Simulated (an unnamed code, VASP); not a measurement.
## Two plane-wave programs on MgI2

```
CELL_PARAMETERS angstrom
4.16742 0.00000 0.00000
-2.08371 3.60909 0.00000
0.00000 0.00000 6.92556
ATOMIC_POSITIONS crystal
I 0.66667 0.33333 0.75000
I 0.33333 0.66667 0.25000
Mg 0.00000 0.00000 0.00000
```

Alike in both runs: task single point; functional r2SCAN; k mesh 8 × 8 × 4; occupations fermi-dirac, width 0.05 eV; no spin polarisation.

|  | VASP | unnamed code |
| --- | --- | --- |
| version | VASP 6.6.1 | unnamed code |
| potentials or method | VASP PAW PBE potentials, release 64 (I, Mg) | unnamed-code PAW |
| plane-wave cutoff (eV) | 520 | 500 |
| valence electrons in the cell | 16 | 44 |

|  | VASP | unnamed code | unnamed code less VASP |
| --- | --- | --- | --- |
| gap on the k mesh at the Fermi level (eV) | 4.07 | 4.10 | +0.031 |
| least direct gap on the mesh (eV) | 4.34 | 4.37 | +0.028 |
| pressure (GPa) | -0.6 | -0.5 | +0.11 |
| traceless stress, the component that is largest in VASP (GPa) | -0.50 | -0.51 | -0.003 |
| rms of the force components (eV/Å) | 0.188 | 0.180 | -0.0084 |

VASP's potentials were made for PBE, not for r2SCAN. Atom by atom the forces differ by 0.008 eV/Å (rms over components). VASP's potentials hold 16 valence electrons a cell and the unnamed code's 44, so a difference there can come from the potentials and not from the codes.

Neither program's run includes spin-orbit coupling.

How long it took:

- unnamed code: 30 s of wall time on 2 threads of an Intel Xeon at 2.5 GHz (Skylake/Cascade Lake), started by `dft run input.yaml --threads 2 --pin off --max-ram 5632MiB --backend cpu --events-out ev --progress --plain --runs-dir out`.

Each run was timed once on a shared host, so it is rough. A run may also have computed things that aren't shown. The unnamed code was a development build. These times show the scale of the cost.
